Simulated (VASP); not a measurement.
# MgZn3O4 (P-43m) in VASP: single point with PBE

Aim: the single point of MgZn3O4 with PBE.

All numbers are computed with VASP 6.6.1; they aren't measurements. Logs are shortened: lines on timing, memory, paths and dates and some standing lists are left out, and cuts for length are marked.

### 1 The cell of the first run

Symmetry: P-43m, No. 215, cubic system. Conventional cell: a = 4.598 Å, b = 4.598 Å, c = 4.598 Å, α = 90.00°, β = 90.00°, γ = 90.00°. Within 2.6 Å of Mg (site symmetry -43m) lie 4 O at 1.99 Å. Within 2.6 Å of Zn (site symmetry -42m) lie 4 O at 1.99 Å. O (site symmetry 3m) has 1 Mg at 1.99 Å and 3 Zn at 1.99 Å within 2.6 Å.

### 2 Single point, PBE

INCAR

```
ALGO = Normal
EDIFF = 1E-6
ENCUT = 840
GGA = PE
GGA_COMPAT = F
ISIF = 2
ISMEAR = 0
LASPH = T
LCHARG = F
LREAL = F
LWAVE = F
NBANDS = 45
NELM = 120
PREC = Accurate
SIGMA = 0.1
```

KPOINTS

```
k-points
0
Gamma
  4 4 4
```

POSCAR

```
MgZn3O4
1.0
    4.5982569100      0.0000000000      0.0000000000
    0.0000000000      4.5982569100      0.0000000000
    0.0000000000      0.0000000000      4.5982569100
Mg Zn O
1 3 4
Direct
    0.0000000000      0.0000000000      0.0000000000
    0.5000000000      0.0000000000      0.5000000000
    0.5000000000      0.5000000000      0.0000000000
    0.0000000000      0.5000000000      0.5000000000
    0.2500000000      0.7500000000      0.7500000000
    0.2500000000      0.2500000000      0.2500000000
    0.7500000000      0.7500000000      0.2500000000
    0.7500000000      0.2500000000      0.7500000000
```

Potentials or basis: VASP PAW PBE potentials, release 64 (Mg_sv, Zn, O).

Started as:

```bash
$ cat potpaw_PBE.64/Mg_sv/POTCAR potpaw_PBE.64/Zn/POTCAR potpaw_PBE.64/O/POTCAR > POTCAR
$ mpirun -np 1 vasp_std > vasp.out
```

OUTCAR:

```text
EDIFF = 1E-6
   ENCUT = 840
   GGA = PE
   ISIF = 2
   ISMEAR = 0
   LASPH = T
   LREAL = F
   NELM = 120
   PREC = Accurate

 ion  position               nearest neighbor table
   1  0.000  0.000  0.000-   5 1.99   6 1.99   7 1.99   8 1.99
   2  0.500  0.000  0.500-   5 1.99   6 1.99   7 1.99   8 1.99
   3  0.500  0.500  0.000-   5 1.99   6 1.99   7 1.99   8 1.99
   4  0.000  0.500  0.500-   5 1.99   6 1.99   7 1.99   8 1.99
   5  0.250  0.750  0.750-   1 1.99   2 1.99   3 1.99   4 1.99
   6  0.250  0.250  0.250-   1 1.99   2 1.99   3 1.99   4 1.99
   7  0.750  0.750  0.250-   1 1.99   2 1.99   3 1.99   4 1.99
   8  0.750  0.250  0.750-   1 1.99   2 1.99   3 1.99   4 1.99

  LATTYP: Found a simple cubic cell.
 ALAT       =     4.5982569100

  Lattice vectors:

 A1 = (   4.5982569100,   0.0000000000,   0.0000000000)
 A2 = (   0.0000000000,   4.5982569100,   0.0000000000)
 A3 = (   0.0000000000,   0.0000000000,   4.5982569100)

Analysis of symmetry for initial positions (statically):
=====================================================================
 Subroutine PRICEL returns:
 Original cell was already a primitive cell.

 Routine SETGRP: Setting up the symmetry group for a
 simple cubic supercell.

 Subroutine GETGRP returns: Found 24 space group operations
 (whereof 24 operations were pure point group operations)
 out of a pool of 48 trial point group operations.

The static configuration has the point symmetry T_d .

Analysis of symmetry for dynamics (positions and initial velocities):
=====================================================================
 Subroutine PRICEL returns:
 Original cell was already a primitive cell.

 Routine SETGRP: Setting up the symmetry group for a
 simple cubic supercell.

 Subroutine GETGRP returns: Found 24 space group operations
 (whereof 24 operations were pure point group operations)
 out of a pool of 48 trial point group operations.

The dynamic configuration has the point symmetry T_d .

 Subroutine INISYM returns: Found 24 space group operations
 (whereof 24 operations are pure point group operations),
 and found     1 'primitive' translations

----------------------------------------------------------------------------------------

                                     Primitive cell

  volume of cell :      97.2254

  direct lattice vectors                    reciprocal lattice vectors
     4.598256910  0.000000000  0.000000000     0.217473712  0.000000000  0.000000000
     0.000000000  4.598256910  0.000000000     0.000000000  0.217473712  0.000000000
     0.000000000  0.000000000  4.598256910     0.000000000  0.000000000  0.217473712

  length of vectors
     4.598256910  4.598256910  4.598256910     0.217473712  0.217473712  0.217473712

  position of ions in fractional coordinates (direct lattice)
     0.000000000  0.000000000  0.000000000
     0.500000000  0.000000000  0.500000000
     0.500000000  0.500000000  0.000000000
     0.000000000  0.500000000  0.500000000
     0.250000000  0.750000000  0.750000000
     0.250000000  0.250000000  0.250000000
     0.750000000  0.750000000  0.250000000
     0.750000000  0.250000000  0.750000000

  ion indices of the primitive-cell ions
   primitive index   ion index
                 1           1
                 2           2
                 3           3
                 4           4
                 5           5
                 6           6
                 7           7
                 8           8

----------------------------------------------------------------------------------------

 KPOINTS: k-points

Automatic generation of k-mesh.
 Grid dimensions read from file:
 generate k-points for:    4    4    4

 Generating k-lattice:

  Cartesian coordinates                     Fractional coordinates (reciprocal lattice)
     0.054368428  0.000000000  0.000000000     0.250000000  0.000000000  0.000000000
     0.000000000  0.054368428  0.000000000     0.000000000  0.250000000  0.000000000
     0.000000000  0.000000000  0.054368428     0.000000000  0.000000000  0.250000000

  Length of vectors
     0.054368428  0.054368428  0.054368428

  Shift w.r.t. Gamma in fractional coordinates (k-lattice)
     0.000000000  0.000000000  0.000000000

 Subroutine IBZKPT returns following result:
 ===========================================

 Found     10 irreducible k-points:

 Following reciprocal coordinates:
            Coordinates               Weight
  0.000000  0.000000  0.000000      1.000000
  0.250000  0.000000  0.000000      6.000000
  0.500000  0.000000  0.000000      3.000000
  0.250000  0.250000  0.000000     12.000000
  0.500000  0.250000  0.000000     12.000000
  0.500000  0.500000  0.000000      3.000000
  0.250000  0.250000  0.250000      8.000000
  0.500000  0.250000  0.250000     12.000000
  0.500000  0.500000  0.250000      6.000000
  0.500000  0.500000  0.500000      1.000000
   k-points           NKPTS =     10   k-points in BZ     NKDIM =     10   number of bands    NBANDS=     45
   number of dos      NEDOS =    301   number of ions     NIONS =      8
   total plane-waves  NPLWV = 110592
   dimension x,y,z NGX =    48 NGY =   48 NGZ =   48
   dimension x,y,z NGXF=    96 NGYF=   96 NGZF=   96
   ions per type =               1   3   4
   NGX,Y,Z   is equivalent  to a cutoff of  17.35, 17.35, 17.35 a.u.
   NGXF,Y,Z  is equivalent  to a cutoff of  34.71, 34.71, 34.71 a.u.
 SYSTEM =  unknown system
   PREC   = accura    normal or accurate (medium, high low for compatibility)
   ISTART =      0    job   : 0-new  1-cont  2-samecut
   ICHARG =      2    charge: 1-file 2-atom 10-const
   ISPIN  =      1    spin polarized calculation?
   LNONCOLLINEAR =      F non collinear calculations
   LSORBIT =      F    spin-orbit coupling
   LASPH  =      T    aspherical Exc in radial PAW
   ENCUT  =  840.0 eV  61.74 Ry    7.86 a.u.  10.87 10.87 10.87*2*pi/ulx,y,z
   NELM   =    120;   NELMIN=  2; NELMDL= -5     # of ELM steps
   EDIFF  = 0.1E-05   stopping-criterion for ELM
   LREAL  =      F    real-space projection
   EDIFFG = 0.1E-04   stopping-criterion for IOM
   NSW    =      0    number of steps for IOM
   IBRION =     -1    ionic relax: 0-MD 1-quasi-New 2-CG
   NFREE  =      0    steps in history (QN), initial steepest desc. (CG)
   ISIF   =      2    stress and relaxation
   ISYM   =      2    0-nonsym 1-usesym 2-fastsym
   POTIM  = 0.5000    time-step for ionic-motion
   TEBEG  =    0.0;   TEEND  =   0.0 temperature during run
   PSTRESS=    0.0 pullay stress
   NELECT =      70.0000    total number of electrons
   NUPDOWN=      -1.0000    fix difference up-down
   EMIN   =  10.00;   EMAX   =-10.00  energy-range for DOS
   EFERMI =   0.00;   METHOD = LEGACY
   ISMEAR =     0;   SIGMA  =   0.10  broadening in eV -4-tet -1-fermi 0-gaus
   EFERMI_NEDOS =   21; number of points for ismear=-14 and -15
   IALGO  =     38    algorithm
   IMIX   =      4    mixing-type and parameters
     AMIX     =   0.40;   BMIX     =  1.00
     AMIX_MAG =   1.60;   BMIX_MAG =  1.00
  volume/ion in A,a.u.               =      12.15        82.01
  Fermi-wavevector in a.u.,A,eV,Ry     =   1.467284  2.772765 29.292300  2.152923
  Thomas-Fermi vector in A             =   2.582920
   LORBIT       =      0    0 simple, 1 ext, 2 COOP (PROOUT), +10 PAW based schemes
   GGA     = PE    functional components
   LHFCALC =     F    Hartree Fock is set to
   AEXX    =    0.0000 exact exchange contribution
   IVDW    =     0    specifies the selected vdW correction
   LEPSILON=     F    determine dielectric tensor
   LRPA    =     F    only Hartree local field effects (RPA)
 non-spin polarized calculation
 Gauss-broadening in eV      SIGMA  =   0.10
  energy-cutoff  :      840.00
  volume of cell :       97.23
 maximum number of plane-waves:      5449
 NGX is ok and might be reduce to    48
   NGX = 21   NGY = 21   NGZ = 21

 number of electron      70.0000009 magnetization

 Free energy of the ion-electron system (eV)
  ---------------------------------------------------
  ext. energy  EPLUGINS =         0.00000000
  ---------------------------------------------------
  free energy    TOTEN  =       -38.50072833 eV

  energy without entropy =      -38.50072833  energy(sigma->0) =      -38.50072833

 E-fermi :   1.4006     XC(G=0): -10.5670

 val. band max:        0.9498675052   @ k =   0.0000   0.0000   0.0000
 cond. band min:       2.2330215144   @ k =   0.0000   0.0000   0.0000
 fundamental gap:      1.2831540092
 Fermi energy:         1.4005539452

 k-point     1 :       0.0000    0.0000    0.0000
  band No.  band energies     occupation
      1     -71.8141      2.00000
      2     -38.5809      2.00000
      3     -38.5809      2.00000
      4     -38.5809      2.00000
      5     -16.5144      2.00000
      6     -15.6528      2.00000
[... 37 lines left out ...]
     44      12.4922      0.00000
     45      12.8385      0.00000

 k-point     2 :       0.2500    0.0000    0.0000
  band No.  band energies     occupation
      1     -71.8140      2.00000
      2     -38.5810      2.00000
      3     -38.5809      2.00000
      4     -38.5809      2.00000
      5     -16.3926      2.00000
      6     -15.7828      2.00000
[... 37 lines left out ...]
     44      12.3050      0.00000
     45      12.6139      0.00000

 k-point     3 :       0.5000    0.0000    0.0000
  band No.  band energies     occupation
      1     -71.8139      2.00000
      2     -38.5811      2.00000
      3     -38.5808      2.00000
      4     -38.5808      2.00000
      5     -16.1064      2.00000
      6     -16.0772      2.00000
[... 325 lines left out ...]
     44      12.5384      0.00000
     45      12.9748      0.00000

 k-point    10 :       0.5000    0.5000    0.5000
  band No.  band energies     occupation
      1     -71.8140      2.00000
      2     -38.5810      2.00000
      3     -38.5810      2.00000
      4     -38.5810      2.00000
      5     -15.8567      2.00000
      6     -15.8567      2.00000
[... 37 lines left out ...]
     44      13.6588      0.00000
     45      13.6588      0.00000

------------------------ aborting loop because EDIFF is reached ----------------------------------------

  FORCE on cell =-STRESS in cart. coord.  units (eV):
  Direction    XX          YY          ZZ          XY          YZ          ZX
  --------------------------------------------------------------------------------------
  -------------------------------------------------------------------------------------
  Total        1.2617363      1.2617363      1.2617363     -0.0000000      0.0000000      0.0000000
  in kB       20.7921541     20.7921541     20.7921541     -0.0000000      0.0000000      0.0000000
  external PRESSURE =      20.7921541 kB  Pullay stress =       0.0000000 kB

 VOLUME and BASIS-vectors are now :
 -----------------------------------------------------------------------------
  energy-cutoff  :      840.00
  volume of cell :       97.23
      direct lattice vectors                 reciprocal lattice vectors
     4.598256910  0.000000000  0.000000000     0.217473712  0.000000000  0.000000000
     0.000000000  4.598256910  0.000000000     0.000000000  0.217473712  0.000000000
     0.000000000  0.000000000  4.598256910     0.000000000  0.000000000  0.217473712

 POSITION                                       TOTAL-FORCE (eV/Angst)
 -----------------------------------------------------------------------------------
      0.00000      0.00000      0.00000         0.000000     -0.000000      0.000000
      2.29913      0.00000      2.29913         0.000000      0.000000      0.000000
      2.29913      2.29913      0.00000         0.000000      0.000000      0.000000
      0.00000      2.29913      2.29913         0.000000      0.000000      0.000000
      1.14956      3.44869      3.44869        -0.140613      0.140613      0.140613
      1.14956      1.14956      1.14956        -0.140613     -0.140613     -0.140613
      3.44869      3.44869      1.14956         0.140613      0.140613     -0.140613
      3.44869      1.14956      3.44869         0.140613     -0.140613      0.140613
 -----------------------------------------------------------------------------------
    total drift:                                0.000000     -0.000000     -0.000000

  FREE ENERGIE OF THE ION-ELECTRON SYSTEM (eV)
  ---------------------------------------------------
  free  energy   TOTEN  =       -38.5007283348 eV

  energy  without entropy=      -38.5007283348  energy(sigma->0) =      -38.50072833
```

Run time: 50 s. Hardware: 1 thread of Intel Xeon 6975P-C (Granite Rapids), shared host; peak memory 0.36 GiB.

What came out:

```yaml
Free_energy: -38.5007 eV
Pressure: 2.1 GPa
Band_gap_on_the_k_mesh: 1.28 eV
```
